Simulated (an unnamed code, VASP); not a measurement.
**Two plane-wave programs on P**

```
P
1.0
    -1.70671    2.42417    1.72019
     1.70671   -2.42417    1.72019
     1.70671    2.42417   -1.72019
P
2
Direct
  0.77443 0.02443 0.75000
  0.22557 0.97557 0.25000
```

Alike in both runs: task relaxation of cell and atoms; functional PBEsol; k mesh 18 × 18 × 18; occupations gaussian, width 0.1 eV; no spin polarisation.

|  | VASP | unnamed code |
| --- | --- | --- |
| version | VASP 6.6.1 | unnamed code |
| potentials or method | VASP PAW PBE potentials, release 64 (P) | scalar-relativistic, plane waves, PAW |
| plane-wave cutoff (eV) | 600 | 420 |
| valence electrons in the cell | 10 | 10 |

The unnamed code gave:

- gap on the k mesh at the Fermi level, each at its own relaxed structure (eV): none
- relaxed volume (Å³/atom): 14.93
- relaxed length of the cell vector where the two differ most in proportion (Å): 3.485

Problem. Estimate VASP's values.

Solution. gap on the k mesh at the Fermi level, each at its own relaxed structure (eV): none; relaxed volume (Å³/atom): 15.07; relaxed length of the cell vector where the two differ most in proportion (Å): 3.496.

VASP's potentials were made for PBE, not for PBEsol. A gap of «none» marks a metal or a gap that the smearing closes.

Cost of the runs:

|  | VASP | unnamed code |
| --- | --- | --- |
| wall time | not given | 118 s |
| run on | 1 core | 1 thread |
| processor | Intel Xeon Platinum 8488C (Sapphire Rapids) | Intel Xeon Platinum 8488C (Sapphire Rapids) |
| launch command | `mpirun -np 1 vasp_std > vasp.out` | `dft run input.yaml --threads 1 --pin off --max-ram 2560MiB --backend cpu --events-out ev --progress --plain --runs-dir out` |

Each run was timed once on a shared host, so it is rough. The unnamed code's time covers its whole relaxation, of 14 steps. The unnamed code was a development build.
